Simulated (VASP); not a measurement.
# Na3Ti (Pm-3m) in VASP: further runs

Runs on Na3Ti. Level: PBE. Tasks: single point, relaxation of cell and atoms.

Program: VASP 6.6.1. These are calculated values, not measurements. Logs are shortened: lines on timing, memory, paths and dates and some standing lists are left out, and cuts for length are marked.

## Step 1: The cell of the first run

The structure is cubic, space group Pm-3m (No. 221). The conventional cell has a = 4.216 Å, b = 4.216 Å, c = 4.216 Å, α = 90.00°, β = 90.00°, γ = 90.00°. Na (site symmetry 4/mmm) has 8 Na at 2.98 Å and 4 Ti at 2.98 Å within 3.9 Å. Ti (site symmetry m-3m) has 12 Na at 2.98 Å within 3.9 Å.

## Step 2: Single point, PBE

The input, INCAR:

```
PREC = Accurate
ENCUT = 520
EDIFF = 1E-6
ISMEAR = 0
SIGMA = 0.1
LREAL = F
LASPH = T
NELM = 80
ALGO = Normal
ISIF = 2
LWAVE = F
LCHARG = F
GGA = PE
NBANDS = 24
```

The input, KPOINTS:

```
Automatic mesh
0
Gamma
  4 4 4
```

The input, POSCAR:

```
Na3Ti
1.0
    4.2159504304      0.0000000000      0.0000000000
    0.0000000000      4.2159504304      0.0000000000
    0.0000000000      0.0000000000      4.2159504304
Na Ti
3 1
Direct
    0.0000000000      0.5000000000      0.5000000000
    0.5000000000      0.0000000000      0.5000000000
    0.5000000000      0.5000000000      0.0000000000
    0.0000000000      0.0000000000      0.0000000000
```

Potentials or basis: VASP PAW PBE potentials, release 64 (Na_pv, Ti_sv).

Launch:

```bash
$ cat potpaw_PBE.64/Na_pv/POTCAR potpaw_PBE.64/Ti_sv/POTCAR > POTCAR
$ mpirun -np 1 vasp_std > vasp.out
```

OUTCAR:

```text
PREC = Accurate
   ENCUT = 520
   EDIFF = 1E-6
   ISMEAR = 0
   LREAL = F
   LASPH = T
   NELM = 80
   ISIF = 2
   GGA = PE

 ion  position               nearest neighbor table
   1  0.000  0.500  0.500-
   2  0.500  0.000  0.500-
   3  0.500  0.500  0.000-
   4  0.000  0.000  0.000-

  LATTYP: Found a simple cubic cell.
 ALAT       =     4.2159504304

  Lattice vectors:

 A1 = (   4.2159504304,   0.0000000000,   0.0000000000)
 A2 = (   0.0000000000,   4.2159504304,   0.0000000000)
 A3 = (   0.0000000000,   0.0000000000,   4.2159504304)

Analysis of symmetry for initial positions (statically):
=====================================================================
 Subroutine PRICEL returns:
 Original cell was already a primitive cell.

 Routine SETGRP: Setting up the symmetry group for a
 simple cubic supercell.

 Subroutine GETGRP returns: Found 48 space group operations
 (whereof 48 operations were pure point group operations)
 out of a pool of 48 trial point group operations.

The static configuration has the point symmetry O_h .

Analysis of symmetry for dynamics (positions and initial velocities):
=====================================================================
 Subroutine PRICEL returns:
 Original cell was already a primitive cell.

 Routine SETGRP: Setting up the symmetry group for a
 simple cubic supercell.

 Subroutine GETGRP returns: Found 48 space group operations
 (whereof 48 operations were pure point group operations)
 out of a pool of 48 trial point group operations.

The dynamic configuration has the point symmetry O_h .

 Subroutine INISYM returns: Found 48 space group operations
 (whereof 48 operations are pure point group operations),
 and found     1 'primitive' translations

----------------------------------------------------------------------------------------

                                     Primitive cell

  volume of cell :      74.9353

  direct lattice vectors                    reciprocal lattice vectors
     4.215950430  0.000000000  0.000000000     0.237194440  0.000000000  0.000000000
     0.000000000  4.215950430  0.000000000     0.000000000  0.237194440  0.000000000
     0.000000000  0.000000000  4.215950430     0.000000000  0.000000000  0.237194440

  length of vectors
     4.215950430  4.215950430  4.215950430     0.237194440  0.237194440  0.237194440

  position of ions in fractional coordinates (direct lattice)
     0.000000000  0.500000000  0.500000000
     0.500000000  0.000000000  0.500000000
     0.500000000  0.500000000  0.000000000
     0.000000000  0.000000000  0.000000000

  ion indices of the primitive-cell ions
   primitive index   ion index
                 1           1
                 2           2
                 3           3
                 4           4

----------------------------------------------------------------------------------------

 KPOINTS: Automatic mesh

Automatic generation of k-mesh.
 Grid dimensions read from file:
 generate k-points for:    4    4    4

 Generating k-lattice:

  Cartesian coordinates                     Fractional coordinates (reciprocal lattice)
     0.059298610  0.000000000  0.000000000     0.250000000  0.000000000  0.000000000
     0.000000000  0.059298610  0.000000000     0.000000000  0.250000000  0.000000000
     0.000000000  0.000000000  0.059298610     0.000000000  0.000000000  0.250000000

  Length of vectors
     0.059298610  0.059298610  0.059298610

  Shift w.r.t. Gamma in fractional coordinates (k-lattice)
     0.000000000  0.000000000  0.000000000

 Subroutine IBZKPT returns following result:
 ===========================================

 Found     10 irreducible k-points:

 Following reciprocal coordinates:
            Coordinates               Weight
  0.000000  0.000000  0.000000      1.000000
  0.250000  0.000000  0.000000      6.000000
  0.500000  0.000000  0.000000      3.000000
  0.250000  0.250000  0.000000     12.000000
  0.500000  0.250000  0.000000     12.000000
  0.500000  0.500000  0.000000      3.000000
  0.250000  0.250000  0.250000      8.000000
  0.500000  0.250000  0.250000     12.000000
  0.500000  0.500000  0.250000      6.000000
  0.500000  0.500000  0.500000      1.000000
   k-points           NKPTS =     10   k-points in BZ     NKDIM =     10   number of bands    NBANDS=     24
   number of dos      NEDOS =    301   number of ions     NIONS =      4
   total plane-waves  NPLWV =  32768
   dimension x,y,z NGX =    32 NGY =   32 NGZ =   32
   dimension x,y,z NGXF=    64 NGYF=   64 NGZF=   64
   ions per type =               3   1
   NGX,Y,Z   is equivalent  to a cutoff of  12.62, 12.62, 12.62 a.u.
   NGXF,Y,Z  is equivalent  to a cutoff of  25.24, 25.24, 25.24 a.u.
 SYSTEM =  unknown system
   PREC   = accura    normal or accurate (medium, high low for compatibility)
   ISTART =      0    job   : 0-new  1-cont  2-samecut
   ICHARG =      2    charge: 1-file 2-atom 10-const
   ISPIN  =      1    spin polarized calculation?
   LNONCOLLINEAR =      F non collinear calculations
   LSORBIT =      F    spin-orbit coupling
   LASPH  =      T    aspherical Exc in radial PAW
   ENCUT  =  520.0 eV  38.22 Ry    6.18 a.u.   7.84  7.84  7.84*2*pi/ulx,y,z
   NELM   =     80;   NELMIN=  2; NELMDL= -5     # of ELM steps
   EDIFF  = 0.1E-05   stopping-criterion for ELM
   LREAL  =      F    real-space projection
   EDIFFG = 0.1E-04   stopping-criterion for IOM
   NSW    =      0    number of steps for IOM
   IBRION =     -1    ionic relax: 0-MD 1-quasi-New 2-CG
   NFREE  =      0    steps in history (QN), initial steepest desc. (CG)
   ISIF   =      2    stress and relaxation
   ISYM   =      2    0-nonsym 1-usesym 2-fastsym
   POTIM  = 0.5000    time-step for ionic-motion
   TEBEG  =    0.0;   TEEND  =   0.0 temperature during run
   PSTRESS=    0.0 pullay stress
   NELECT =      33.0000    total number of electrons
   NUPDOWN=      -1.0000    fix difference up-down
   EMIN   =  10.00;   EMAX   =-10.00  energy-range for DOS
   EFERMI =   0.00;   METHOD = LEGACY
   ISMEAR =     0;   SIGMA  =   0.10  broadening in eV -4-tet -1-fermi 0-gaus
   EFERMI_NEDOS =   21; number of points for ismear=-14 and -15
   IALGO  =     38    algorithm
   IMIX   =      4    mixing-type and parameters
     AMIX     =   0.40;   BMIX     =  1.00
     AMIX_MAG =   1.60;   BMIX_MAG =  1.00
  volume/ion in A,a.u.               =      18.73       126.42
  Fermi-wavevector in a.u.,A,eV,Ry     =   1.245520  2.353691 21.106985  1.551320
  Thomas-Fermi vector in A             =   2.379738
   LORBIT       =      0    0 simple, 1 ext, 2 COOP (PROOUT), +10 PAW based schemes
   GGA     = PE    functional components
   LHFCALC =     F    Hartree Fock is set to
   AEXX    =    0.0000 exact exchange contribution
   IVDW    =     0    specifies the selected vdW correction
   LEPSILON=     F    determine dielectric tensor
   LRPA    =     F    only Hartree local field effects (RPA)
 non-spin polarized calculation
 Gauss-broadening in eV      SIGMA  =   0.10
  energy-cutoff  :      520.00
  volume of cell :       74.94
 maximum number of plane-waves:      2040
 NGX is ok and might be reduce to    32

 number of electron      33.0000004 magnetization

 Free energy of the ion-electron system (eV)
  ---------------------------------------------------
  ext. energy  EPLUGINS =         0.00000000
  ---------------------------------------------------
  free energy    TOTEN  =        -7.22415265 eV

  energy without entropy =       -7.19889172  energy(sigma->0) =       -7.21152218

 E-fermi :   3.9419     XC(G=0):  -9.2716

 val. band max:        3.8829706246   @ k =   0.5000   0.2500   0.2500
 cond. band min:       3.9608492444   @ k =   0.5000   0.2500   0.0000
 fundamental gap:      0.0778786198
 Fermi energy:         3.9418583521

 k-point     1 :       0.0000    0.0000    0.0000
  band No.  band energies     occupation
      1     -53.2357      2.00000
      2     -29.5177      2.00000
      3     -29.5177      2.00000
      4     -29.5177      2.00000
      5     -20.2447      2.00000
      6     -20.2447      2.00000
[... 16 lines left out ...]
     23       7.3343      0.00000
     24      10.7811      0.00000

 k-point     2 :       0.2500    0.0000    0.0000
  band No.  band energies     occupation
      1     -53.2356      2.00000
      2     -29.5203      2.00000
      3     -29.5172      2.00000
      4     -29.5172      2.00000
      5     -20.2285      2.00000
      6     -20.2285      2.00000
[... 16 lines left out ...]
     23       8.3238      0.00000
     24      11.0221      0.00000

 k-point     3 :       0.5000    0.0000    0.0000
  band No.  band energies     occupation
      1     -53.2355      2.00000
      2     -29.5230      2.00000
      3     -29.5167      2.00000
      4     -29.5167      2.00000
      5     -20.2081      2.00000
      6     -20.2081      2.00000
[... 16 lines left out ...]
     23       8.5132      0.00000
     24      10.5729      0.00000

 k-point     4 :       0.2500    0.2500    0.0000
  band No.  band energies     occupation
      1     -53.2355      2.00000
      2     -29.5205      2.00000
      3     -29.5199      2.00000
      4     -29.5167      2.00000
      5     -20.2475      2.00000
      6     -20.2110      2.00000
[... 16 lines left out ...]
     23       8.5287      0.00000
     24      11.0544      0.00000

 k-point     5 :       0.5000    0.2500    0.0000
  band No.  band energies     occupation
      1     -53.2354      2.00000
      2     -29.5232      2.00000
      3     -29.5200      2.00000
      4     -29.5163      2.00000
      5     -20.2403      2.00000
      6     -20.1876      2.00000
[... 73 lines left out ...]
 k-point     8 :       0.5000    0.2500    0.2500
  band No.  band energies     occupation
      1     -53.2353      2.00000
      2     -29.5233      2.00000
      3     -29.5202      2.00000
      4     -29.5196      2.00000
      5     -20.2900      2.00000
      6     -20.1806      2.00000
[... 16 lines left out ...]
     23       7.2391      0.00000
     24       9.3428      0.00000

 k-point     9 :       0.5000    0.5000    0.2500
  band No.  band energies     occupation
      1     -53.2351      2.00000
      2     -29.5235      2.00000
      3     -29.5235      2.00000
      4     -29.5198      2.00000
      5     -20.3169      2.00000
      6     -20.2026      2.00000
[... 16 lines left out ...]
     23       7.7997      0.00000
     24       9.4174      0.00000

 k-point    10 :       0.5000    0.5000    0.5000
  band No.  band energies     occupation
      1     -53.2350      2.00000
      2     -29.5237      2.00000
      3     -29.5237      2.00000
      4     -29.5237      2.00000
      5     -20.3537      2.00000
      6     -20.1991      2.00000
[... 16 lines left out ...]
     23       5.2699      0.00000
     24       8.8440      0.00000

------------------------ aborting loop because EDIFF is reached ----------------------------------------

  FORCE on cell =-STRESS in cart. coord.  units (eV):
  Direction    XX          YY          ZZ          XY          YZ          ZX
  --------------------------------------------------------------------------------------
  -------------------------------------------------------------------------------------
  Total        7.2177577      7.2177577      7.2177577      0.0000000      0.0000000     -0.0000000
  in kB      154.3214854    154.3214854    154.3214854      0.0000000      0.0000000     -0.0000000
  external PRESSURE =     154.3214854 kB  Pullay stress =       0.0000000 kB

 VOLUME and BASIS-vectors are now :
 -----------------------------------------------------------------------------
  energy-cutoff  :      520.00
  volume of cell :       74.94
      direct lattice vectors                 reciprocal lattice vectors
     4.215950430  0.000000000  0.000000000     0.237194440  0.000000000  0.000000000
     0.000000000  4.215950430  0.000000000     0.000000000  0.237194440  0.000000000
     0.000000000  0.000000000  4.215950430     0.000000000  0.000000000  0.237194440

 POSITION                                       TOTAL-FORCE (eV/Angst)
 -----------------------------------------------------------------------------------
      0.00000      2.10798      2.10798         0.000000      0.000000      0.000000
      2.10798      0.00000      2.10798         0.000000      0.000000      0.000000
      2.10798      2.10798      0.00000         0.000000      0.000000      0.000000
      0.00000      0.00000      0.00000         0.000000      0.000000      0.000000
 -----------------------------------------------------------------------------------
    total drift:                                0.000000     -0.000000     -0.000000

  FREE ENERGIE OF THE ION-ELECTRON SYSTEM (eV)
  ---------------------------------------------------
  free  energy   TOTEN  =        -7.2241526470 eV

  energy  without entropy=       -7.1988917225  energy(sigma->0) =       -7.21152218
```

Run time: 17 s. Hardware: 1 thread of Intel Xeon 8259CL, shared host; peak memory 0.17 GiB.

What came out:

```yaml
Free_energy: -7.2242 eV
Pressure: 15.4 GPa
Band_gap_on_the_k_mesh: zero (an odd number of electrons rules out a gap without spin polarisation)
```

Caveat: the k points lie up to 0.37 Å⁻¹ apart, too coarse for converged energies and pressures of a metal.

[end of part 1 of 2]

The gap in the log of VASP goes by the Fermi energy; the results here count the filled bands.